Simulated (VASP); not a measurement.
The system is Dy3GaS2.

```
CELL_PARAMETERS angstrom
6.25771 0.00000 0.00000
-3.12885 5.41933 0.00000
0.00000 0.00000 4.16910
ATOMIC_POSITIONS crystal
Dy 0.50000 0.00000 0.50000
Dy 0.00000 0.50000 0.50000
Dy 0.50000 0.50000 0.50000
Ga 0.00000 0.00000 0.00000
S 0.66667 0.33333 0.00000
S 0.33333 0.66667 0.00000
```

The cell was generated, and may not be a known phase.

* Program: VASP 6.6.1
* Task: relaxation of cell and atoms
* Functional: PBE
* Potentials or basis: VASP PAW PBE potentials, release 64 (Dy_3, Ga_d, S), 4f in core
* Cutoff: 500 eV
* k mesh: 3 × 3 × 4
* Occupations: gaussian, width 0.2 eV
* Spin: no spin polarisation

At the start: pressure 4.0 GPa; volume 23.56 Å³/atom.

Where does the relaxation end?

Over 8 steps the energy falls by 186.8 meV/atom and the volume is 25.78 Å³/atom (+9.4 %); space group P6/mmm (No. 191, to 0.1 Å) before and after.

The path:
```csv
step,energy change (eV),largest force (eV/Å),pressure (GPa),volume (Å³)
1,0.0000,0.0000,4.01,141.38
2,-0.6891,0.0000,-0.66,153.35
3,-0.8369,0.0000,-2.64,160.04
4,-0.8602,0.0000,-3.41,162.96
5,-1.1166,0.0000,0.72,152.97
6,-1.1173,0.0000,0.50,153.39
7,-1.1173,0.0000,0.40,153.59
8,-1.1210,0.0000,0.02,154.71
```

Final structure:
```xyz
6
Lattice="7.0455 0.0000 0.0000 -3.5227 6.1016 0.0000 0.0000 0.0000 3.5988" Properties=species:S:1:pos:R:3 pbc="T T T"
Dy    0.0000    6.1016    1.7994
Dy   -1.7614    3.0508    1.7994
Dy    1.7614    3.0508    1.7994
Ga    0.0000    0.0000    0.0000
S     3.5227    2.0339    0.0000
S     0.0000    4.0677    0.0000
```

Caveat: the k points lie up to 0.44 Å⁻¹ apart in the final cell, too coarse for converged energies and pressures of a metal; the run has no spin polarisation.

Cost: the PBE cell relaxation behind this (6 atoms in its input) needed 4.3 min of wall time on one MPI rank of Intel Xeon Platinum 8488C (Sapphire Rapids). Launch command: `mpirun -np 1 vasp_std > vasp.out`. The host was shared, so the time is rough.
